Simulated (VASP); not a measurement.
A run of VASP 6.6.1 is set up as follows.

Contents of INCAR:

```
SYSTEM = In2O3
PREC = Accurate ; ENCUT = 520
EDIFF = 1E-6 ; ISMEAR = -1
SIGMA = 0.02 ; LREAL = .FALSE.
LASPH = .TRUE. ; NELM = 60
ALGO = Normal ; ISIF = 2
LWAVE = .FALSE. ; LCHARG = .TRUE.
GGA = PE ; LELF = .TRUE.
LVHAR = .TRUE. ; NBANDS = 55
```

Contents of KPOINTS:

```
Automatic mesh
0
G
  7 7 7
  0 0 0
```

The input POSCAR:

```
In2O3
1.0
    2.7435000000      1.5839604635      4.8850333334
   -2.7435000000      1.5839604635      4.8850333334
    0.0000000000     -3.1679209270      4.8850333334
In O
4 6
Direct
    0.3572577199      0.3572577199      0.3572577199
    0.1427422801      0.1427422801      0.1427422801
    0.6427422801      0.6427422801      0.6427422801
    0.8572577199      0.8572577199      0.8572577199
    0.5461881508      0.9538118492      0.2500000000
    0.2500000000      0.5461881508      0.9538118492
    0.9538118492      0.2500000000      0.5461881508
    0.4538118492      0.0461881508      0.7500000000
    0.7500000000      0.4538118492      0.0461881508
    0.0461881508      0.7500000000      0.4538118492
```

Potentials or basis: VASP PAW PBE potentials, release 64 (In_d, O).

Launch:

```console
$ cat potpaw_PBE.64/In_d/POTCAR potpaw_PBE.64/O/POTCAR > POTCAR
$ mpirun -np 1 vasp_std > vasp.out
```

Q: Estimate the largest force.

A: 0.013 eV/Å.

Q: What does it give for the band gap on the k mesh?

A: 1.23 eV (least direct gap 1.25 eV).

Q: What does it give for the pressure?

A: 7.2 GPa.

Stress tensor (GPa, compression positive):
```
8.12 0.00 0.00
0.00 8.12 0.00
0.00 0.00 5.42
```

Caveat: the cell differs from its parent crystal (z stretched by +1 %, then relaxed in part); the cell stands under pressure; spin-orbit coupling is left out, which moves the levels of the heavy elements. A k mesh can miss the band edges.

The PBE single point behind this (10 atoms in its input) took 11 min on one MPI rank of Intel Xeon 6975P-C (Granite Rapids). The host was shared with other jobs.
